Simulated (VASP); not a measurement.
# TiO2: single point with LDA

TiO2:

```
Ti O
1.0
     4.59984    0.00000    0.00000
     0.00000    4.59984    0.00000
     0.00000    0.00000    2.95921
Ti O
2 4
Cartesian
  2.2999 2.2999 0.0000
  0.0000 0.0000 1.4796
  3.2000 3.2000 1.4796
  3.6997 0.9001 0.0000
  0.9001 3.6997 0.0000
  1.3998 1.3998 1.4796
```

| Property | Result |
| --- | --- |
| Program | VASP 6.6.1 |
| Task | single point |
| Functional | LDA |
| Potentials or basis | VASP PAW LDA potentials, release 64 (Ti_sv, O) |
| Cutoff | 600 eV |
| k mesh | 4 × 4 × 6 |
| Occupations | gaussian, width 0.1 eV |
| Spin | no spin polarisation |

The pressure is -8.2 GPa. The largest force is 0.099 eV/Å. The band gap on the k mesh is 1.75 eV.

Forces in eV/Å, atoms in the order of the input:
```
Ti   0.000  0.000  0.000
Ti   0.000  0.000  0.000
O   -0.070 -0.070  0.000
O    0.070 -0.070  0.000
O   -0.070  0.070  0.000
O    0.070  0.070  0.000
```

Stress tensor (GPa, compression positive):
```
-7.28  0.00  0.00
 0.00 -7.28  0.00
 0.00  0.00 -9.91
```

Levels at points of the mesh, in eV from the valence-band top:
| k point | band 22 | band 23 | band 24 | band 25 | band 26 | band 27 |
| --- | --- | --- | --- | --- | --- | --- |
| (0.00, 0.00, 0.00) | -0.46 | -0.46 | 0.00 | 1.75 | 2.03 | 2.30 |
| (0.50, 0.00, 0.00) | -1.67 | -0.75 | -0.75 | 2.42 | 2.42 | 2.94 |
| (0.50, 0.50, 0.00) | -1.32 | -1.09 | -1.09 | 1.79 | 1.79 | 2.42 |
| (0.00, 0.00, 0.50) | -2.44 | -1.45 | -1.45 | 2.90 | 2.90 | 3.08 |
| (0.50, 0.00, 0.50) | -2.08 | -1.06 | -1.06 | 1.79 | 1.79 | 3.11 |
| (0.50, 0.50, 0.50) | -1.32 | -0.68 | -0.68 | 2.50 | 2.50 | 3.11 |

It took 110 s on 1 thread of Intel Xeon 8481C (shared host), peak memory 0.18 GiB.

Caveat: the cell stands under tension. A k mesh can miss the band edges.
